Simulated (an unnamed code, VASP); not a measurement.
# Two plane-wave programs on CsBr

```
Cs Br
1.0
     0.00000    4.09605    4.09605
     4.09605    0.00000    4.09605
     4.09605    4.09605    0.00000
Cs Br
1 1
Cartesian
  0.0000 0.0000 0.0000
  2.0480 2.0480 2.0480
```

Alike in both runs: task single point; functional PBE; k mesh 4 × 4 × 4; no spin polarisation.

|  | VASP | unnamed code |
| --- | --- | --- |
| version | VASP 6.6.1 | unnamed code |
| potentials or method | VASP PAW PBE potentials, release 64 (Cs_sv, Br) | plane waves, PAW |
| plane-wave cutoff (eV) | 500 | 420 |
| occupations | gaussian, width 0.01 eV | fixed |
| valence electrons in the cell | 16 | 16 |

```csv
,VASP,unnamed code,unnamed code less VASP
gap on the k mesh at the Fermi level (eV),3.96,3.97,+0.002
pressure (GPa),0.0,0.0,-0.01
```

Spin-orbit coupling is off throughout.

How long it took:

|  | VASP | unnamed code |
| --- | --- | --- |
| wall time | not given | 1.4 s |
| run on | 1 core | 2 threads |
| processor | Intel Xeon Platinum 8375C (Ice Lake) | Intel Xeon Platinum 8259CL (Skylake/Cascade Lake) |
| launch command | `mpirun -np 1 vasp_std > vasp.out` | `dft run input.yaml --threads 2 --pin off --max-ram 2764MiB --backend cpu --events-out ev --progress --plain --runs-dir out` |

Each time is that of a single run on a host shared with other jobs, which can slow it. A time includes anything else that the run computed. The unnamed code was a development build. These times show the scale of the cost.
